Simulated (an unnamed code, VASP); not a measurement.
# Two plane-wave programs on AlH7

```
Al H
1.0
     3.92377    0.00000    0.00000
    -1.96188    3.39808    0.00000
     0.00000    0.00000    5.61532
Al H
1 7
Direct
  0.00000 0.00000 0.00000
  0.50000 0.00000 0.00000
  0.00000 0.50000 0.00000
  0.50000 0.50000 0.00000
  0.33333 0.66667 0.60892
  0.33333 0.66667 0.39108
  0.66667 0.33333 0.39108
  0.66667 0.33333 0.60892
```

Alike in both runs: task relaxation of cell and atoms; functional PBE; k mesh 5 × 5 × 3; occupations gaussian, width 0.2 eV; no spin polarisation.

|  | VASP | unnamed code |
| --- | --- | --- |
| version | VASP 6.6.1 | unnamed code |
| potentials or method | VASP PAW PBE potentials, release 64 (Al, H) | scalar-relativistic, plane waves, PAW |
| plane-wave cutoff (eV) | 500 | 420 |
| valence electrons in the cell | 10 | 10 |

|  | VASP | unnamed code | unnamed code less VASP |
| --- | --- | --- | --- |
| gap on the k mesh at the Fermi level, each at its own relaxed structure (eV) | none | none | - |
| relaxed volume (Å³/atom) | 8.44 | 8.23 | -0.207 |
| relaxed length of the cell vector where the two differ most in proportion (Å) | 3.873 | 3.834 | -0.0395 |

A gap of «none» marks a metal or a gap that the smearing closes.

The k mesh is coarse, so the values compare programs but aren't converged.

Cost of the runs:

- unnamed code: 4 s of wall time on 1 thread of an Arm Neoverse V2, started by `dft run input.yaml --threads 1 --pin off --max-ram 2560MiB --backend cpu --events-out ev --progress --plain --runs-dir out`.

Each run was timed once on a host shared with other jobs, which can slow it. The unnamed code's time covers its whole relaxation, of 6 steps. The unnamed code was a development build.
